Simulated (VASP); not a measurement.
# GaN: single point with r2SCAN

Crystal: GaN.

```xyz
8
Lattice="-3.1800 0.0000 0.0000 -1.5900 -2.7540 0.0000 0.0000 0.0000 11.3320" Properties=species:S:1:pos:R:3 pbc="T T T"
Ga   -1.5900   -0.9180    6.7804
Ga   -1.5900   -0.9180    1.6144
Ga   -3.1800   -1.8360    9.3634
Ga   -3.1800   -1.8360    4.1974
N    -1.5900   -0.9180    8.7176
N    -1.5900   -0.9180    3.5516
N    -3.1800   -1.8360    0.9686
N    -3.1800   -1.8360    6.1346
```

This cell differs from its parent crystal: the distance across one plane changed.

```yaml
Program: VASP 6.6.1
Task: single point
Functional: r2SCAN
Potentials_or_basis: VASP PAW PBE potentials, release 64 (Ga_d, N)
Cutoff: 520 eV
k_mesh: 10 × 10 × 3
Occupations: gaussian, width 0.05 eV
Spin: no spin polarisation
Dipole_correction: no
Further_INCAR_settings: ALGO = Normal; EDIFF = 1e-07; NBANDS = 46
```

| Quantity | Value |
| --- | --- |
| Pressure | -1.9 GPa |
| Largest force | 2.218 eV/Å |
| Band gap on the k mesh | zero (filled and empty bands touch) |

Forces on the atoms (eV/Å):
```
Ga   0.000  0.000 -1.049
Ga   0.000  0.000 -2.218
Ga   0.000  0.000  1.523
Ga   0.000  0.000 -1.107
N    0.000  0.000  1.187
N    0.000  0.000  1.156
N    0.000  0.000 -0.522
N    0.000  0.000  1.031
```

Stress tensor (GPa, compression positive):
```
 0.43  0.00  0.00
 0.00  0.43  0.00
 0.00  0.00 -6.44
```

Levels at points of the mesh, in eV from the Fermi level:
```
           k point  band 32  band 33  band 34  band 35  band 36  band 37  band 38  band 39  band 40  band 41
(0.00, 0.00, 0.00)    -1.50    -1.50    -1.17    -0.26    -0.03    -0.03     2.55     3.31     3.85     5.13
(0.50, 0.00, 0.00)    -3.80    -3.07    -2.88    -1.51    -1.40     1.53     2.89     3.95     4.32     5.07
```

Wall time 12 min on 1 thread of Intel(R) Xeon(R) Platinum 8488C (Sapphire Rapids), on a shared host, peak memory 0.29 GiB.

Caveat: the cell differs from its parent crystal (the distance across one plane changed); semilocal functionals underestimate gaps, so a narrow gap can read as zero; the PAW data sets were made with another functional, which shifts forces and pressure a little.
